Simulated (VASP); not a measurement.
Here is a VASP 6.6.1 calculation.

File INCAR:

```
PREC = Accurate
ENCUT = 520
EDIFF = 1E-7
ISMEAR = 0
SIGMA = 0.1
LREAL = False
LASPH = True
NELM = 150
ALGO = Normal
ISIF = 2
LWAVE = False
LCHARG = True
ISPIN = 2
MAGMOM = 3 3 3 3 0 0 0 0 0 0 0 0
LORBIT = 11
LMAXMIX = 4
GGA = PE
LELF = True
LVHAR = True
NBANDS = 64
```

File KPOINTS:

```
regular mesh
0
Gamma
  2 6 4
```

POSCAR

```
CrO2
1.0
    9.2794480002      0.0000000000      0.0000000000
    0.0000000000      3.0093600000      0.0000000000
    0.0000000000      0.0000000000      4.7644270002
Cr O
4 8
Direct
    0.6396550000      0.7500000000      0.5228875000
    0.1396550000      0.7500000000      0.9771125000
    0.3603450000      0.2500000000      0.4771125000
    0.8603450000      0.2500000000      0.0228875000
    0.2843570000      0.7500000000      0.2586605000
    0.7843570000      0.7500000000      0.2413395000
    0.7156430000      0.2500000000      0.7413395000
    0.2156430000      0.2500000000      0.7586605000
    0.4526110000      0.7500000000      0.6803975000
    0.9526110000      0.7500000000      0.8196025000
    0.5473890000      0.2500000000      0.3196025000
    0.0473890000      0.2500000000      0.1803975000
```

Potentials or basis: VASP PAW PBE potentials, release 64 (Cr_pv, O).

Command:

```console
$ cat potpaw_PBE.64/Cr_pv/POTCAR potpaw_PBE.64/O/POTCAR > POTCAR
$ mpirun -np 1 vasp_std > vasp.out
```

Task: What does it give for the pressure?

Result: -7.8 GPa.

Task: What does it give for the band gap on the k mesh?

Result: Zero (filled and empty bands overlap).

Task: Predict the site moments.

Result: Cr +2.14; O -0.12, -0.06 (each value once) μB.

Stress tensor (GPa, compression positive):
```
 -6.02   0.00   0.00
  0.00 -11.21   0.00
  0.00   0.00  -6.03
```

Caveat: the stress differs along the axes, from -11 to -6 GPa; semilocal functionals often make such compounds metallic where correlation or magnetic order opens a gap, which also shifts bond lengths. With open d or f shells a metallic result of PBE can be an artefact of self-interaction; +U or a hybrid may open a gap.

Timing: the PBE single point behind this (12 atoms in its input) took 13 min of wall time on one MPI rank of virtual AMD Turin. The host was shared, so the time is rough.
